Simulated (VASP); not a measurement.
# WS2 in VASP: single point with r2SCAN

Aim: the single point of WS2 with r2SCAN.

Program: VASP 6.6.1. These are calculated values, not measurements. Logs are shortened: lines on timing, memory, paths and dates and some standing lists are left out, and cuts for length are marked.

### 1 The cell of the first run

The cell holds a sheet with vacuum, 3 atoms: a = 3.181 Å, b = 3.181 Å, c = 30.080 Å, α = 90.00°, β = 90.00°, γ = 120.00°.

### 2 Single point, r2SCAN

POSCAR reads:

```
WS2
1.0
    3.1813696614      0.0000000000      0.0000000000
   -1.5906848307      2.7551469456      0.0000000000
    0.0000000000      0.0000000000     30.0800000023
S W
2 1
Direct
    0.6666666667      0.3333333333      0.2330678957
    0.6666666667      0.3333333333      0.3367459340
    0.3333333333      0.6666666667      0.2849069149
```

INCAR.step1 reads:

```
PREC = Accurate
ENCUT = 440
ISMEAR = 0
SIGMA = 0.03
LREAL = False
LASPH = True
NELM = 120
LDIPOL = True
IDIPOL = 3
DIPOL = 0.5 0.5 0.285
NBANDS = 20
GGA = PE
ALGO = Normal
EDIFF = 1E-5
LWAVE = True
LCHARG = False
GGA_COMPAT = False
NELMDL = -8
```

INCAR.step2 reads:

```
PREC = Accurate
ENCUT = 440
EDIFF = 1E-6
ISMEAR = 0
SIGMA = 0.03
LREAL = False
LASPH = True
NELM = 120
ALGO = Normal
ISIF = 2
LWAVE = False
LCHARG = False
LDIPOL = True
IDIPOL = 3
DIPOL = 0.5 0.5 0.285
METAGGA = R2SCAN
LMIXTAU = True
NBANDS = 20
ISTART = 1
GGA_COMPAT = False
```

KPOINTS reads:

```
regular mesh
0
Gamma
  12 12 1
```

Potentials or basis: VASP PAW PBE potentials, release 64 (S, W_sv).

Launch:

```sh
$ cat potpaw_PBE.64/S/POTCAR potpaw_PBE.64/W_sv/POTCAR > POTCAR
$ cp INCAR.step1 INCAR
$ mpirun -np 1 vasp_std > vasp.out
$ cp INCAR.step2 INCAR
$ mpirun -np 1 vasp_std > vasp.out
```

OUTCAR:

```text
PREC = Accurate
   ENCUT = 440
   EDIFF = 1E-6
   ISMEAR = 0
   LREAL = False
   LASPH = True
   NELM = 120
   ISIF = 2
   METAGGA = R2SCAN
   ISTART = 1

 ion  position               nearest neighbor table
   1  0.667  0.333  0.233-   3 2.41   3 2.41   3 2.41
   2  0.667  0.333  0.337-   3 2.41   3 2.41   3 2.41
   3  0.333  0.667  0.285-   2 2.41   2 2.41   2 2.41   1 2.41   1 2.41   1 2.41

  LATTYP: Found a hexagonal cell.
 ALAT       =     3.1813696614
 C/A-ratio  =     9.4550471035

  Lattice vectors:

 A1 = (   3.1813696614,   0.0000000000,   0.0000000000)
 A2 = (  -1.5906848307,   2.7551469456,   0.0000000000)
 A3 = (   0.0000000000,   0.0000000000,  30.0800000023)

Analysis of symmetry for initial positions (statically):
=====================================================================
 Subroutine PRICEL returns:
 Original cell was already a primitive cell.

 Routine SETGRP: Setting up the symmetry group for a
 hexagonal supercell.

 Subroutine GETGRP returns: Found 12 space group operations
 (whereof  6 operations were pure point group operations)
 out of a pool of 24 trial point group operations.

The static configuration has the point symmetry C_3v.
 The point group associated with its full space group is D_3h.

Analysis of symmetry for dynamics (positions and initial velocities):
=====================================================================
 Subroutine PRICEL returns:
 Original cell was already a primitive cell.

 Routine SETGRP: Setting up the symmetry group for a
 hexagonal supercell.

 Subroutine GETGRP returns: Found 12 space group operations
 (whereof  6 operations were pure point group operations)
 out of a pool of 24 trial point group operations.

The dynamic configuration has the point symmetry C_3v.
 The point group associated with its full space group is D_3h.

 Subroutine INISYM returns: Found 12 space group operations
 (whereof  6 operations are pure point group operations),
 and found     1 'primitive' translations

----------------------------------------------------------------------------------------

                                     Primitive cell

  volume of cell :     263.6554

  direct lattice vectors                    reciprocal lattice vectors
     3.181369661  0.000000000  0.000000000     0.314330023  0.181478524  0.000000000
    -1.590684831  2.755146946  0.000000000     0.000000000  0.362957047  0.000000000
     0.000000000  0.000000000 30.080000002     0.000000000  0.000000000  0.033244681

  length of vectors
     3.181369661  3.181369661 30.080000002     0.362957047  0.362957047  0.033244681

  position of ions in fractional coordinates (direct lattice)
     0.666666667  0.333333333  0.233067896
     0.666666667  0.333333333  0.336745934
     0.333333333  0.666666667  0.284906915

  ion indices of the primitive-cell ions
   primitive index   ion index
                 1           1
                 2           2
                 3           3

----------------------------------------------------------------------------------------

 KPOINTS: regular mesh

Automatic generation of k-mesh.
 Grid dimensions read from file:
 generate k-points for:   12   12    1

 Generating k-lattice:

  Cartesian coordinates                     Fractional coordinates (reciprocal lattice)
     0.026194169  0.015123210  0.000000000     0.083333333 -0.000000000  0.000000000
     0.000000000  0.030246421  0.000000000     0.000000000  0.083333333  0.000000000
     0.000000000  0.000000000  0.033244681     0.000000000  0.000000000  1.000000000

  Length of vectors
     0.030246421  0.030246421  0.033244681

  Shift w.r.t. Gamma in fractional coordinates (k-lattice)
     0.000000000  0.000000000  0.000000000

 Subroutine IBZKPT returns following result:
 ===========================================

 Found     19 irreducible k-points:

 Following reciprocal coordinates:
            Coordinates               Weight
  0.000000  0.000000  0.000000      1.000000
  0.083333 -0.000000  0.000000      6.000000
  0.166667 -0.000000  0.000000      6.000000
  0.250000 -0.000000  0.000000      6.000000
  0.333333 -0.000000  0.000000      6.000000
  0.416667  0.000000  0.000000      6.000000
[... 11 lines left out ...]
  0.333333  0.250000  0.000000     12.000000
  0.333333  0.333333  0.000000      2.000000
   k-points           NKPTS =     19   k-points in BZ     NKDIM =     19   number of bands    NBANDS=     20
   number of dos      NEDOS =    301   number of ions     NIONS =      3
   total plane-waves  NPLWV = 120960
   dimension x,y,z NGX =    24 NGY =   24 NGZ =  210
   dimension x,y,z NGXF=    48 NGYF=   48 NGZF=  420
   ions per type =               2   1
   NGX,Y,Z   is equivalent  to a cutoff of  12.54, 12.54, 11.61 a.u.
   NGXF,Y,Z  is equivalent  to a cutoff of  25.08, 25.08, 23.21 a.u.
 SYSTEM =  unknown system
   PREC   = accura    normal or accurate (medium, high low for compatibility)
   ISTART =      1    job   : 0-new  1-cont  2-samecut
   ICHARG =      0    charge: 1-file 2-atom 10-const
   ISPIN  =      1    spin polarized calculation?
   LNONCOLLINEAR =      F non collinear calculations
   LSORBIT =      F    spin-orbit coupling
   LASPH  =      T    aspherical Exc in radial PAW
   ENCUT  =  440.0 eV  32.34 Ry    5.69 a.u.   5.44  5.44 51.45*2*pi/ulx,y,z
   NELM   =    120;   NELMIN=  2; NELMDL=  0     # of ELM steps
   EDIFF  = 0.1E-05   stopping-criterion for ELM
   LREAL  =      F    real-space projection
   EDIFFG = 0.1E-04   stopping-criterion for IOM
   NSW    =      0    number of steps for IOM
   IBRION =     -1    ionic relax: 0-MD 1-quasi-New 2-CG
   NFREE  =      0    steps in history (QN), initial steepest desc. (CG)
   ISIF   =      2    stress and relaxation
   ISYM   =      2    0-nonsym 1-usesym 2-fastsym
   POTIM  = 0.5000    time-step for ionic-motion
   TEBEG  =    0.0;   TEEND  =   0.0 temperature during run
   PSTRESS=    0.0 pullay stress
   NELECT =      26.0000    total number of electrons
   NUPDOWN=      -1.0000    fix difference up-down
   EMIN   =  10.00;   EMAX   =-10.00  energy-range for DOS
   EFERMI =   0.00;   METHOD = LEGACY
   ISMEAR =     0;   SIGMA  =   0.03  broadening in eV -4-tet -1-fermi 0-gaus
   EFERMI_NEDOS =   21; number of points for ismear=-14 and -15
   IALGO  =     38    algorithm
   IMIX   =      4    mixing-type and parameters
     AMIX     =   0.40;   BMIX     =  1.00
     AMIX_MAG =   1.60;   BMIX_MAG =  1.00
  volume/ion in A,a.u.               =      87.89       593.08
  Fermi-wavevector in a.u.,A,eV,Ry     =   0.756346  1.429286  7.783334  0.572059
  Thomas-Fermi vector in A             =   1.854446
   LORBIT       =      0    0 simple, 1 ext, 2 COOP (PROOUT), +10 PAW based schemes
   METAGGA = R2SCAN    functional components
   LHFCALC =     F    Hartree Fock is set to
   AEXX    =    0.0000 exact exchange contribution
   IVDW    =     0    specifies the selected vdW correction
   LEPSILON=     F    determine dielectric tensor
   LRPA    =     F    only Hartree local field effects (RPA)
 non-spin polarized calculation
 Gauss-broadening in eV      SIGMA  =   0.03
  energy-cutoff  :      440.00
  volume of cell :      263.66
 maximum number of plane-waves:      5633
 NGX is ok and might be reduce to    24

 number of electron      26.0000000 magnetization

 dipolmoment           0.000000      0.000000      0.000007 electrons x Angstroem

 Free energy of the ion-electron system (eV)
  ---------------------------------------------------
  ext. energy  EPLUGINS =         0.00000000
  ---------------------------------------------------
  free energy    TOTEN  =       -70.04002341 eV

  energy without entropy =      -70.04002341  energy(sigma->0) =      -70.04002341

 E-fermi :  -3.1894     XC(G=0):  -2.6015

 val. band max:       -3.3490435205   @ k =   0.0000   0.0000   0.0000
 cond. band min:      -1.4387614432   @ k =   0.3333   0.3333   0.0000
 fundamental gap:      1.9102820773
 Fermi energy:        -3.1893964323

 k-point     1 :       0.0000    0.0000    0.0000
  band No.  band energies     occupation
      1     -79.3197      2.00000
      2     -42.9066      2.00000
      3     -42.7531      2.00000
      4     -42.7531      2.00000
      5     -18.8459      2.00000
      6     -17.1077      2.00000
[... 12 lines left out ...]
     19       2.5310      0.00000
     20       2.5886      0.00000

 k-point     2 :       0.0833   -0.0000    0.0000
  band No.  band energies     occupation
      1     -79.3184      2.00000
      2     -42.9021      2.00000
      3     -42.7776      2.00000
      4     -42.7588      2.00000
      5     -18.7268      2.00000
      6     -17.0654      2.00000
[... 12 lines left out ...]
     19       2.6687      0.00000
     20       2.7953      0.00000

 k-point     3 :       0.1667   -0.0000    0.0000
  band No.  band energies     occupation
      1     -79.3149      2.00000
      2     -42.8898      2.00000
      3     -42.8442      2.00000
      4     -42.7743      2.00000
      5     -18.3877      2.00000
      6     -16.9456      2.00000
[... 12 lines left out ...]
     19       3.0751      0.00000
     20       3.2501      0.00000

 k-point     4 :       0.2500   -0.0000    0.0000
  band No.  band energies     occupation
      1     -79.3101      2.00000
      2     -42.9339      2.00000
      3     -42.8728      2.00000
      4     -42.7953      2.00000
      5     -17.8849      2.00000
      6     -16.7701      2.00000
[... 12 lines left out ...]
     19       3.7241      0.00000
     20       3.9016      0.00000

 k-point     5 :       0.3333   -0.0000    0.0000
  band No.  band energies     occupation
      1     -79.3053      2.00000
      2     -43.0223      2.00000
      3     -42.8559      2.00000
      4     -42.8163      2.00000
      5     -17.3181      2.00000
      6     -16.5781      2.00000
[... 12 lines left out ...]
     19       4.4651      0.00000
     20       4.5092      0.00000

 k-point     6 :       0.4167    0.0000    0.0000
  band No.  band energies     occupation
      1     -79.3018      2.00000
      2     -43.0861      2.00000
      3     -42.8434      2.00000
      4     -42.8316      2.00000
      5     -16.8424      2.00000
      6     -16.4244      2.00000
[... 12 lines left out ...]
     19       4.7498      0.00000
     20       4.9215      0.00000

 k-point     7 :       0.5000   -0.0000    0.0000
  band No.  band energies     occupation
      1     -79.3005      2.00000
      2     -43.1094      2.00000
      3     -42.8389      2.00000
      4     -42.8371      2.00000
      5     -16.6500      2.00000
      6     -16.3649      2.00000
[... 12 lines left out ...]
     19       4.8414      0.00000
     20       5.1852      0.00000
[... 162 lines left out ...]
 k-point    15 :       0.3333    0.1667    0.0000
  band No.  band energies     occupation
      1     -79.3005      2.00000
      2     -43.0649      2.00000
      3     -42.8833      2.00000
      4     -42.8389      2.00000
      5     -16.6727      2.00000
      6     -16.3455      2.00000
[... 12 lines left out ...]
     19       5.4688      0.00000
     20       5.7300      0.00000

 k-point    16 :       0.4167    0.1667    0.0000
  band No.  band energies     occupation
      1     -79.2994      2.00000
      2     -43.0803      2.00000
      3     -42.8931      2.00000
      4     -42.8350      2.00000
      5     -16.5035      2.00000
      6     -16.2881      2.00000
[... 12 lines left out ...]
     19       5.7608      0.00000
     20       6.4462      0.00000

 k-point    17 :       0.2500    0.2500    0.0000
  band No.  band energies     occupation
      1     -79.3005      2.00000
      2     -43.0438      2.00000
      3     -42.9050      2.00000
      4     -42.8389      2.00000
      5     -16.6801      2.00000
      6     -16.3390      2.00000
[... 12 lines left out ...]
     19       5.1623      0.00000
     20       5.7540      0.00000

 k-point    18 :       0.3333    0.2500    0.0000
  band No.  band energies     occupation
      1     -79.2987      2.00000
      2     -43.0480      2.00000
      3     -42.9409      2.00000
      4     -42.8327      2.00000
      5     -16.4188      2.00000
      6     -16.2412      2.00000
[... 12 lines left out ...]
     19       4.8284      0.00000
     20       6.4012      0.00000

 k-point    19 :       0.3333    0.3333    0.0000
  band No.  band energies     occupation
      1     -79.2981      2.00000
      2     -43.0198      2.00000
      3     -42.9841      2.00000
      4     -42.8304      2.00000
      5     -16.3238      2.00000
      6     -16.1997      2.00000
[... 12 lines left out ...]
     19       4.0977      0.00000
     20       6.6142      0.00000

------------------------ aborting loop because EDIFF is reached ----------------------------------------

 vacuum level on the upper side and lower side of the slab       (xc-potential included)        -0.002        -0.003

  FORCE on cell =-STRESS in cart. coord.  units (eV):
  Direction    XX          YY          ZZ          XY          YZ          ZX
  --------------------------------------------------------------------------------------
  -------------------------------------------------------------------------------------
  Total        0.0531445      0.0531445      0.0119757      0.0000000      0.0000000      0.0000000
  in kB        0.3229475      0.3229475      0.0727739      0.0000000      0.0000000      0.0000000
  external PRESSURE =       0.2395563 kB  Pullay stress =       0.0000000 kB

 VOLUME and BASIS-vectors are now :
 -----------------------------------------------------------------------------
  energy-cutoff  :      440.00
  volume of cell :      263.66
      direct lattice vectors                 reciprocal lattice vectors
     3.181369661  0.000000000  0.000000000     0.314330023  0.181478524  0.000000000
    -1.590684831  2.755146946  0.000000000     0.000000000  0.362957047  0.000000000
     0.000000000  0.000000000 30.080000002     0.000000000  0.000000000  0.033244681

 POSITION                                       TOTAL-FORCE (eV/Angst)
 -----------------------------------------------------------------------------------
      1.59068      0.91838      7.01068        -0.000000      0.000000     -0.014797
      1.59068      0.91838     10.12932        -0.000000      0.000000      0.014797
     -0.00000      1.83676      8.57000         0.000000      0.000000      0.000000
 -----------------------------------------------------------------------------------
    total drift:                               -0.000002     -0.000000      0.000037

  FREE ENERGIE OF THE ION-ELECTRON SYSTEM (eV)
  ---------------------------------------------------
  free  energy   TOTEN  =       -70.0400234083 eV

  energy  without entropy=      -70.0400234083  energy(sigma->0) =      -70.04002341

 vacuum level on the upper side and lower side of the slab         2.538         2.537
```

It took 7.9 min on 1 thread of Intel Xeon 8481C, shared host; peak memory 0.42 GiB.

What came out:

| Property | Result |
| --- | --- |
| Free energy | -70.0400 eV |
| Largest force | 0.015 eV/Å |
| Band gap on the k mesh | 1.91 eV (least direct gap 1.93 eV) |

Forces on the atoms (eV/Å):
```
S    0.000  0.000 -0.015
S    0.000  0.000  0.015
W    0.000  0.000  0.000
```

Caveat: the PAW data sets were made with another functional, which shifts forces and pressure a little; spin-orbit coupling is left out, which moves the levels of the heavy elements.
